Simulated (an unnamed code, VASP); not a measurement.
# TiAl3 in VASP and in the unnamed code

File INCAR:

```
PREC = Accurate
ENCUT = 520
EDIFF = 1E-6
ISMEAR = 0
SIGMA = 0.1
LREAL = False
LASPH = True
NELM = 60
ALGO = Fast
ISIF = 2
LWAVE = False
LCHARG = False
GGA = PE
NBANDS = 31
```

The input KPOINTS:

```
regular mesh
0
Gamma
  10 10 4
```

POSCAR

```
TiAl3
1.0
    3.7299864528      0.0000000000      0.0000000000
    0.0000000000      3.7299864528      0.0000000000
    0.0000000000      0.0000000000      8.3641253048
Ti Al
2 6
Direct
    0.0000000000      0.0000000000      0.0000000000
    0.5000000000      0.5000000000      0.5000000000
    0.5000000000      0.5000000000      0.0000000000
    0.0000000000      0.5000000000      0.2500000000
    0.5000000000      0.0000000000      0.2500000000
    0.0000000000      0.0000000000      0.5000000000
    0.5000000000      0.0000000000      0.7500000000
    0.0000000000      0.5000000000      0.7500000000
```

Input for the unnamed code:

```yaml
crystal:
  lattice:
    - [3.7299864528, 0.0, 0.0]
    - [0.0, 3.7299864528, 0.0]
    - [0.0, 0.0, 8.3641253048]
  atoms:
    - { symbol: Ti, position: [0.0, 0.0, 0.0] }
    - { symbol: Ti, position: [0.5, 0.5, 0.5] }
    - { symbol: Al, position: [0.5, 0.5, 0.0] }
    - { symbol: Al, position: [0.0, 0.5, 0.25] }
    - { symbol: Al, position: [0.5, 0.0, 0.25] }
    - { symbol: Al, position: [0.0, 0.0, 0.5] }
    - { symbol: Al, position: [0.5, 0.0, 0.75] }
    - { symbol: Al, position: [0.0, 0.5, 0.75] }
basis:
  ecutwfc: 420
kpoints:
  mp_grid: { grid: [10, 10, 4] }
hamiltonian:
  xc: pbe
scf:
  occupations: { method: gaussian, width: 0.1 }
output:
  forces: true
  stress: true
  eigenvalues: true
```

Change from the starting cell: equal strain along all axes, cell held, atoms relaxed: -3.0 %.

Alike in both runs: task single point; functional PBE; k mesh 10 × 10 × 4; occupations gaussian, width 0.1 eV; no spin polarisation.

```csv
,VASP,unnamed code
version,VASP 6.6.1,unnamed code
potentials or method,"VASP PAW PBE potentials, release 64 (Ti_sv, Al)","scalar-relativistic, plane waves, PAW"
plane-wave cutoff (eV),520,420
valence electrons in the cell,42,42
```

|  | VASP | unnamed code | unnamed code less VASP |
| --- | --- | --- | --- |
| gap on the k mesh at the Fermi level (eV) | none | none | - |
| pressure (GPa) | 11.6 | 11.6 | +0.02 |
| traceless stress, the component that is largest in VASP (GPa) | -0.26 | -0.26 | +0.002 |

A gap of «none» marks a metal or a gap that the smearing closes.

How long it took:

|  | VASP | unnamed code |
| --- | --- | --- |
| wall time | not given | 9.3 s |
| run on | 1 core | 1 thread |
| processor | Intel Xeon 6975P-C (Granite Rapids) | Arm Neoverse V2 |
| launch command | `mpirun -np 1 vasp_std > vasp.out` | `dft run input.yaml --threads 1 --pin off --max-ram 2560MiB --backend cpu --events-out ev --progress --plain --runs-dir out` |

Each time is that of a single run on a host shared with other jobs, which can slow it. A run may also have computed things that aren't shown. The unnamed code was a development build. These times show the scale of the cost.
